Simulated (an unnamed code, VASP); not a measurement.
One calculation of HfSi, two programs

```
CELL_PARAMETERS angstrom
6.86273 0.00000 0.00000
0.00000 3.77498 0.00000
0.00000 0.00000 5.22523
ATOMIC_POSITIONS crystal
Hf 0.67560 0.25000 0.37390
Hf 0.32440 0.75000 0.62610
Hf 0.82440 0.75000 0.87390
Hf 0.17560 0.25000 0.12610
Si 0.54287 0.25000 0.86099
Si 0.45713 0.75000 0.13901
Si 0.95713 0.75000 0.36099
Si 0.04287 0.25000 0.63901
```

Alike in both runs: functional r2SCAN; k mesh 6 × 10 × 8; occupations gaussian, width 0.1 eV; no spin polarisation.

The unnamed code relaxed the structure, and its values are those at the end. VASP's run is a single point on that final structure, the one shown.

```csv
,VASP,unnamed code
version,VASP 6.6.1,unnamed code
potentials or method,"VASP PAW PBE potentials, release 64 (Hf_pv, Si)","scalar-relativistic, plane waves, PAW"
plane-wave cutoff (eV),520,500
valence electrons in the cell,56,120
```

The unnamed code gave:

```
gap on the k mesh at the Fermi level (eV) : none
pressure (GPa)                            : 0.0
rms of the force components (eV/Å)        : 0.001
```

Task: What did VASP give for the same quantities?

Result: gap on the k mesh at the Fermi level (eV): none; pressure (GPa): -0.3; rms of the force components (eV/Å): 0.003.

VASP's potentials were made for PBE, not for r2SCAN. A gap of «none» marks a metal or a gap that the smearing closes. With one functional, cell and mesh, what is left measures potentials, basis and numerics. VASP's potentials hold 56 valence electrons a cell and the unnamed code's 120, so a difference there can come from the potentials and not from the codes.

Neither program's run includes spin-orbit coupling.

Run times:

- unnamed code: 131 s of wall time on 8 threads of an Arm Neoverse V1, started by `dft run input.yaml --threads 8 --pin off --max-ram 20480MiB --backend cpu --events-out ev --progress --plain --runs-dir out`.

Each run was timed once on a host shared with other jobs, which can slow it. The unnamed code's time covers its whole relaxation, of 5 steps. The unnamed code was a development build. These times show the scale of the cost.
